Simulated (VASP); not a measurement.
## Mo: single point with PBEsol

Mo:

```xyz
2
Lattice="-1.8718 1.8716 1.2947 1.8716 -1.8718 1.2947 3.0878 3.0878 -1.2952" Properties=species:S:1:pos:R:3 pbc="T T T"
Mo   -1.8717    1.8714    1.2947
Mo    0.6077    2.4798    0.6472
```

- Program: VASP 6.6.1
- Task: single point
- Functional: PBEsol
- Potentials or basis: VASP PAW PBE potentials, release 64 (Mo_sv)
- Cutoff: 520 eV
- k mesh: 15 × 15 × 8
- Occupations: fermi-dirac, width 0.1 eV
- Spin: no spin polarisation
- Dipole correction: no
- Further INCAR settings: ALGO = Normal; EDIFF = 1e-07; NBANDS = 21

```
Pressure               : 12.2 GPa
Largest force          : 0.004 eV/Å
Band gap on the k mesh : zero (bands 14 and 15 overlap by 1.82 eV)
```

Forces on the atoms (eV/Å):
```
Mo  -0.003  0.003  0.000
Mo   0.003 -0.003  0.000
```

Stress tensor (GPa, compression positive):
```
12.29  0.62 -0.01
 0.62 12.29 -0.01
-0.01 -0.01 12.12
```

Levels at points of the mesh, in eV from the Fermi level:
```
           k point  band 11  band 12  band 13  band 14  band 15  band 16  band 17  band 18
(0.00, 0.00, 0.00)    -2.65    -2.43    -1.27     0.42     0.87     0.94     2.22     2.35
(0.00, 0.00, 0.50)    -2.31    -2.31    -1.53    -1.53     0.31     0.31     1.53     1.53
```

Run time: 7.1 min on 1 thread of Oxide Virtual Turin-like Processor (shared host), peak memory 0.31 GiB.

Caveat: the cell stands under pressure; the PAW data sets were made with another functional, which shifts forces and pressure a little.
